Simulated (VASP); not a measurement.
A run of VASP 6.6.1:

The input INCAR:

```
ALGO = Normal
EDIFF = 1E-6
ENCUT = 520
GGA = PE
ISIF = 2
ISMEAR = 0
LASPH = True
LCHARG = False
LREAL = False
LWAVE = False
NBANDS = 30
NELM = 60
PREC = Accurate
SIGMA = 0.02
```

Contents of KPOINTS:

```
k-points
0
Gamma
  4 4 4
```

The input POSCAR:

```
P
1.0
   -4.9879799665      4.9879799665      4.9879799665
    4.9879799665     -4.9879799665      4.9879799665
    4.9879799665      4.9879799665     -4.9879799665
P
8
Direct
    0.2305433961      0.0000000000      0.0000000000
    0.7694566039      0.7694566039      0.7694566039
    0.0000000000      0.2305433961      0.0000000000
    0.0000000000      0.0000000000      0.2305433961
    0.0000000000      0.7694566039      0.0000000000
    0.2305433961      0.2305433961      0.2305433961
    0.7694566039      0.0000000000      0.0000000000
    0.0000000000      0.0000000000      0.7694566039
```

Potentials or basis: VASP PAW PBE potentials, release 64 (P).

Run with:

```console
$ cat potpaw_PBE.64/P/POTCAR > POTCAR
$ mpirun -np 1 vasp_std > vasp.out
```

Hardware: 1 thread of Oxide Virtual Turin-like Processor, with other jobs on the host.

Q: How long does it take, and how much memory?

A: Run time: 3.6 min on 1 thread of Oxide Virtual Turin-like Processor, with other jobs on the host, peak memory 0.54 GiB. Counts: scf iterations 15, k points 8.
